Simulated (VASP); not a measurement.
# BaF2 (Fm-3m) in VASP: further runs

The runs below take BaF2 through vibrations by perturbation theory, elastic constants, with PBEsol.

All numbers are computed with VASP 6.6.1; they aren't measurements. Logs are shortened: lines on timing, memory, paths and dates and some standing lists are left out, and cuts for length are marked.

### 1 The cell of the first run

Symmetry: Fm-3m, No. 225, cubic system. The conventional cell has a = 6.137 Å, b = 6.137 Å, c = 6.137 Å, α = 90.00°, β = 90.00°, γ = 90.00°. Ba (site symmetry m-3m) has 8 F at 2.66 Å within 3.5 Å. Within 3.5 Å of F (site symmetry -43m) lie 4 Ba at 2.66 Å and 6 F at 3.07 Å.

### 2 Vibrations by perturbation theory, PBEsol

INCAR

```
SYSTEM = BaF2
ALGO     = Normal         ! electronic algorithm
EDIFF    = 1E-8           ! SCF threshold, eV
ENCUT    = 600            ! plane-wave cutoff, eV
GGA      = PS             ! functional
GGA_COMPAT= .False.      
IBRION   = 8              ! ionic algorithm
ISIF     = 2              ! what is computed and relaxed
ISMEAR   = 0              ! smearing method
LASPH    = .True.         ! aspherical terms in the spheres
LCHARG   = .False.        ! write CHGCAR
LEPSILON = .True.         ! dielectric tensor by DFPT
LREAL    = .False.        ! projectors in reciprocal space
LWAVE    = .False.        ! write WAVECAR
NELM     = 120            ! most SCF steps
NSW      = 1              ! ionic steps
PREC     = Accurate       ! precision mode
SIGMA    = 0.01           ! smearing width, eV
```

KPOINTS

```
k-points
0
Gamma
  6 6 6
  0 0 0
```

POSCAR

```
BaF2
1.0
    0.0000000000      3.0687122097      3.0687122097
    3.0687122097      0.0000000000      3.0687122097
    3.0687122097      3.0687122097      0.0000000000
Ba F
1 2
Direct
    0.0000000000      0.0000000000      0.0000000000
    0.2500000000      0.2500000000      0.2500000000
    0.7500000000      0.7500000000      0.7500000000
```

Potentials or basis: VASP PAW PBE potentials, release 64 (Ba_sv, F).

Launch:

```
$ cat potpaw_PBE.64/Ba_sv/POTCAR potpaw_PBE.64/F/POTCAR > POTCAR
$ mpirun -np 1 vasp_std > vasp.out
```

OUTCAR:

```text
SYSTEM = BaF2
   EDIFF = 1E-8
   ENCUT = 600
   GGA = PS
   IBRION = 8
   ISIF = 2
   ISMEAR = 0
   LASPH = .True.
   LEPSILON = .True.
   LREAL = .False.
   NELM = 120
   NSW = 1
   PREC = Accurate

 ion  position               nearest neighbor table
   1  0.000  0.000  0.000-   2 2.66   3 2.66   3 2.66   3 2.66   3 2.66   2 2.66   2 2.66   2 2.66

   2  0.250  0.250  0.250-   1 2.66   1 2.66   1 2.66   1 2.66
   3  0.750  0.750  0.750-   1 2.66   1 2.66   1 2.66   1 2.66

  LATTYP: Found a face centered cubic cell.
 ALAT       =     6.1374244194

  Lattice vectors:

 A1 = (   0.0000000000,   3.0687122097,   3.0687122097)
 A2 = (   3.0687122097,   0.0000000000,   3.0687122097)
 A3 = (   3.0687122097,   3.0687122097,   0.0000000000)

Analysis of symmetry for initial positions (statically):
=====================================================================
 Subroutine PRICEL returns:
 Original cell was already a primitive cell.

 Routine SETGRP: Setting up the symmetry group for a
 face centered cubic supercell.

 Subroutine GETGRP returns: Found 48 space group operations
 (whereof 48 operations were pure point group operations)
 out of a pool of 48 trial point group operations.

The static configuration has the point symmetry O_h .

Analysis of symmetry for dynamics (positions and initial velocities):
=====================================================================
 Subroutine PRICEL returns:
 Original cell was already a primitive cell.

 Routine SETGRP: Setting up the symmetry group for a
 face centered cubic supercell.

 Subroutine GETGRP returns: Found 48 space group operations
 (whereof 48 operations were pure point group operations)
 out of a pool of 48 trial point group operations.

The dynamic configuration has the point symmetry O_h .

 Subroutine INISYM returns: Found 48 space group operations
 (whereof 48 operations are pure point group operations),
 and found     1 'primitive' translations

----------------------------------------------------------------------------------------

                                     Primitive cell

  volume of cell :      57.7961

  direct lattice vectors                    reciprocal lattice vectors
     0.000000000  3.068712210  3.068712210    -0.162934797  0.162934797  0.162934797
     3.068712210  0.000000000  3.068712210     0.162934797 -0.162934797  0.162934797
     3.068712210  3.068712210  0.000000000     0.162934797  0.162934797 -0.162934797

  length of vectors
     4.339814426  4.339814426  4.339814426     0.282211346  0.282211346  0.282211346

  position of ions in fractional coordinates (direct lattice)
     0.000000000  0.000000000  0.000000000
     0.250000000  0.250000000  0.250000000
     0.750000000  0.750000000  0.750000000

  ion indices of the primitive-cell ions
   primitive index   ion index
                 1           1
                 2           2
                 3           3

----------------------------------------------------------------------------------------

 KPOINTS: k-points

Automatic generation of k-mesh.
[... 461 lines left out ...]

--------------------------------------- Ionic step        3  -------------------------------------------

------------------------ aborting loop because EDIFF is reached ----------------------------------------

 PIEZOELECTRIC TENSOR FIELD DIRECTION 3  (e Angst)
 -----------------------------------------------------------------------------
     0.00013  0.00000  0.00000           (  0.00000  0.00000  0.00000)
     0.00000  0.00013  0.00000           (  0.00000  0.00000  0.00000)
     0.00000  0.00000  0.00020           (  0.00000  0.00000  0.00000)

 PIEZOELECTRIC TENSOR FIELD DIRECTION 3  (C/m^2)
 -----------------------------------------------------------------------------
     0.00004  0.00000  0.00000
     0.00000  0.00004  0.00000
     0.00000  0.00000  0.00006

--------------------------------------- Ionic step        4  -------------------------------------------

------------------------ aborting loop because EDIFF is reached ----------------------------------------

[... ionic steps 5 to 6 ...]

--------------------------------------- Ionic step        7  -------------------------------------------

 Free energy of the ion-electron system (eV)
  ---------------------------------------------------
  ---------------------------------------------------
  free energy    TOTEN  =        -0.53678667 eV

  energy without entropy =       -0.53678667

------------------------ aborting loop because EDIFF is reached ----------------------------------------

 INTERNAL STRAIN TENSOR  FOR ION    2  DIRECTION 1   (eV/Angst):
 -----------------------------------------------------------------------------
     0.00386  0.00000  0.00000
     0.00000 -0.00331 -3.44785
    -0.00000 -3.44785 -0.00331

 MACROSCOPIC STATIC DIELECTRIC TENSOR (including local field effects in DFT)
 ------------------------------------------------------
           2.410103    -0.000000     0.000000
          -0.000000     2.410103     0.000000
           0.000000     0.000000     2.410103
 ------------------------------------------------------

 PIEZOELECTRIC TENSOR (including local field effects)  for field in x, y, z        (e  Angst)
          XX          YY          ZZ          XY          YZ          ZX
  --------------------------------------------------------------------------------
  x     0.00000     0.00000     0.00000     0.00000     0.00000     0.00000
  y     0.00000     0.00000     0.00000     0.00000     0.00000     0.00000
  z     0.00000     0.00000     0.00000     0.00000     0.00000     0.00000

 PIEZOELECTRIC TENSOR (including local field effects)  for field in x, y, z        (C/m^2)
          XX          YY          ZZ          XY          YZ          ZX
  --------------------------------------------------------------------------------
  x     0.00000     0.00000     0.00000     0.00000     0.00000     0.00000
  y     0.00000     0.00000     0.00000     0.00000     0.00000     0.00000
  z     0.00000     0.00000     0.00000     0.00000     0.00000     0.00000

 BORN EFFECTIVE CHARGES (including local field effects) (in |e|, cummulative output)
 ---------------------------------------------------------------------------------
 ion    1
    1     2.59852     0.00000     0.00000
    2     0.00000     2.59852     0.00000
    3     0.00000     0.00000     2.59852
 ion    2
    1    -1.29926     0.00000     0.00000
    2     0.00000    -1.29926     0.00000
    3     0.00000     0.00000    -1.29926
 ion    3
    1    -1.29926     0.00000     0.00000
    2     0.00000    -1.29926     0.00000
    3     0.00000     0.00000    -1.29926

 INTERNAL STRAIN TENSOR FOR ION    3 for displacements in x,y,z  (eV/Angst):
          X           Y           Z          XY          YZ          ZX
  --------------------------------------------------------------------------------
  x     0.00000     0.00000     0.00000    -0.00000     3.44785     0.00000
  y     0.00000     0.00000     0.00000     0.00000    -0.00000     3.44785
  z     0.00000     0.00000     0.00000     3.44785     0.00000     0.00000

 SECOND DERIVATIVES (NOT SYMMETRIZED)
 ------------------------------------
               1X          1Y          1Z          2X          2Y          2Z          3X          3Y          3Z
  1X    -4.223556    0.000000    0.000000    2.111778    0.000000    0.000000    2.111778    0.000000    0.000000
  1Y     0.000000   -4.223556    0.000000    0.000000    2.111778    0.000000    0.000000    2.111778    0.000000
  1Z     0.000000    0.000000   -4.223556    0.000000    0.000000    2.111778    0.000000    0.000000    2.111778
  2X     2.078664    0.000000    0.000000   -3.279529    0.000000    0.000000    1.200865    0.000000    0.000000
  2Y     0.000000    2.078664    0.000000    0.000000   -3.279529    0.000000    0.000000    1.200865    0.000000
  2Z     0.000000    0.000000    2.078664    0.000000    0.000000   -3.279529    0.000000    0.000000    1.200865
  3X     2.078664    0.000000    0.000000    1.200865    0.000000    0.000000   -3.279529    0.000000    0.000000
  3Y     0.000000    2.078664    0.000000    0.000000    1.200865    0.000000    0.000000   -3.279529    0.000000
  3Z     0.000000    0.000000    2.078664    0.000000    0.000000    1.200865    0.000000    0.000000   -3.279529

 Eigenvectors and eigenvalues of the dynamical matrix
 ----------------------------------------------------

   1 f  =    7.591977 THz    47.701800 2PiTHz  253.241101 cm-1    31.397881 meV
             X         Y         Z           dx          dy          dz
      0.000000  0.000000  0.000000     0.000000   -0.000000   -0.000000
      1.534356  1.534356  1.534356     0.000000   -0.000000   -0.707107
      4.603068  4.603068  4.603068    -0.000000    0.000000    0.707107
[... 43 lines left out ...]
   9 f/i=    0.019142 THz     0.120272 2PiTHz    0.638504 cm-1     0.079164 meV
             X         Y         Z           dx          dy          dz
      0.000000  0.000000  0.000000     0.767444   -0.437732   -0.000264
      1.534356  1.534356  1.534356     0.287715   -0.164106   -0.000099
      4.603068  4.603068  4.603068     0.287715   -0.164106   -0.000099

--------------------------------------------------------------------------------------------------------

 MACROSCOPIC STATIC DIELECTRIC TENSOR IONIC CONTRIBUTION
 ------------------------------------------------------
           5.031601    -0.000000     0.000000
          -0.000000     5.031601    -0.000000
           0.000000    -0.000000     5.031601
 ------------------------------------------------------

 ELASTIC MODULI CONTR FROM IONIC RELAXATION (kBar)
 Direction    XX          YY          ZZ          XY          YZ          ZX
 --------------------------------------------------------------------------------
 XX           0.0000      0.0000      0.0000      0.0000      0.0000      0.0000
 YY           0.0000      0.0000      0.0000      0.0000      0.0000      0.0000
 ZZ           0.0000      0.0000      0.0000      0.0000      0.0000      0.0000
 XY           0.0000      0.0000      0.0000   -147.1031      0.0000     -0.0000
 YZ           0.0000      0.0000      0.0000      0.0000   -147.1031     -0.0000
 ZX           0.0000      0.0000      0.0000     -0.0000     -0.0000   -147.1031
 --------------------------------------------------------------------------------

 PIEZOELECTRIC TENSOR IONIC CONTR  for field in x, y, z        (C/m^2)
          XX          YY          ZZ          XY          YZ          ZX
  --------------------------------------------------------------------------------
  x     0.00000     0.00000     0.00000     0.00000     0.00000    -0.00000
  y     0.00000     0.00000     0.00000     0.00000    -0.00000    -0.00000
  z     0.00000     0.00000     0.00000    -0.00000    -0.00000     0.00000
```

Run time: 10 min. Hardware: 1 thread of Intel Xeon 8259CL, shared host; peak memory 0.36 GiB.

Results:

| Item | Value |
| --- | --- |
| Electronic dielectric tensor (diagonal) | 2.41 |
| Born charges (mean of the diagonal) | Ba +2.60; F -1.30 e |
| Highest phonon frequency at Γ, LO-TO splitting left out | 253 cm⁻¹ |

Phonon frequencies in cm⁻¹ (negative: imaginary):
```
              q point                       frequencies
(0.000, 0.000, 0.000)  -1 -1 -1 195 195 195 253 253 253
```

Electronic dielectric tensor:
```
2.41 0.00 0.00
0.00 2.41 0.00
0.00 0.00 2.41
```

Born effective charge tensors (e):
atom 1, Ba
```
2.60 0.00 0.00
0.00 2.60 0.00
0.00 0.00 2.60
```
atom 2, F
```
-1.30  0.00  0.00
 0.00 -1.30  0.00
 0.00  0.00 -1.30
```
atom 3, F
```
-1.30  0.00  0.00
 0.00 -1.30  0.00
 0.00  0.00 -1.30
```

Caveat: the cell stands under pressure or tension, which shifts response properties; the PAW data sets were made with another functional, which shifts forces and pressure a little; spin-orbit coupling is left out, which moves the levels of the heavy elements.

### 3 Elastic constants, PBEsol

INCAR

```
PREC = Accurate ; ENCUT = 600
EDIFF = 1E-8 ; ISMEAR = 0
SIGMA = 0.01 ; LREAL = False
LASPH = True ; NELM = 120
ALGO = Normal ; ISIF = 3
LWAVE = False ; LCHARG = True
GGA = PS ; IBRION = 6
NFREE = 2 ; POTIM = 0.015
NSW = 1 ; GGA_COMPAT = False
```

KPOINTS

```
regular mesh
0
Gamma
  6 6 6
```

POSCAR is that of step 2.

Potentials or basis: VASP PAW PBE potentials, release 64 (Ba_sv, F).

Launch:

```
$ cat potpaw_PBE.64/Ba_sv/POTCAR potpaw_PBE.64/F/POTCAR > POTCAR
$ mpirun -np 1 vasp_std > vasp.out
```

Wall time 16 min (1 thread of Intel Xeon 8259CL, shared host); peak memory 0.31 GiB.

The run converged. Its results:

- Elastic constants C11, C12, C44: 99, 51, 27 GPa
- Voigt bulk modulus: 67 GPa
- Highest phonon frequency at Γ, LO-TO splitting left out: 255 cm⁻¹

Phonon frequencies in cm⁻¹ (negative: imaginary):
| q point | frequencies |
| --- | --- |
| (0.000, 0.000, 0.000) | 0 0 0 196 196 196 255 255 255 |

Elastic tensor in Voigt notation (GPa, in the Cartesian axes of the cell as first typed):
```
99 51 51  0  0  0
51 99 51  0  0  0
51 51 99  0  0  0
 0  0  0 27  0  0
 0  0  0  0 27  0
 0  0  0  0  0 27
```

Clamped-ion elastic tensor (GPa):
```
99 51 51  0  0  0
51 99 51  0  0  0
51 51 99  0  0  0
 0  0  0 41  0  0
 0  0  0  0 41  0
 0  0  0  0  0 41
```

On the elastic constants: the cell is under a pressure of 1.2 GPa, the mean of the first three numbers on OUTCAR's first "in kB" line. With IBRION = 6, VASP's tables follow a convention in which the nine constants of the upper-left block (C11, C12, …, C33) lack the cell's pressure, while stability, moduli and sound speeds follow from the slopes of stress against strain, which include it. So 1.2 GPa was added to those nine, and the others, such as C44, are unchanged. That makes C11 99 GPa in place of 98, and the Voigt bulk modulus 67 GPa in place of 66.

Caveat: the cell is under stress, which shifts elastic constants; the PAW data sets were made with another functional, which shifts forces and pressure a little; spin-orbit coupling is left out, which moves the levels of the heavy elements.

[end of part 1 of 2]
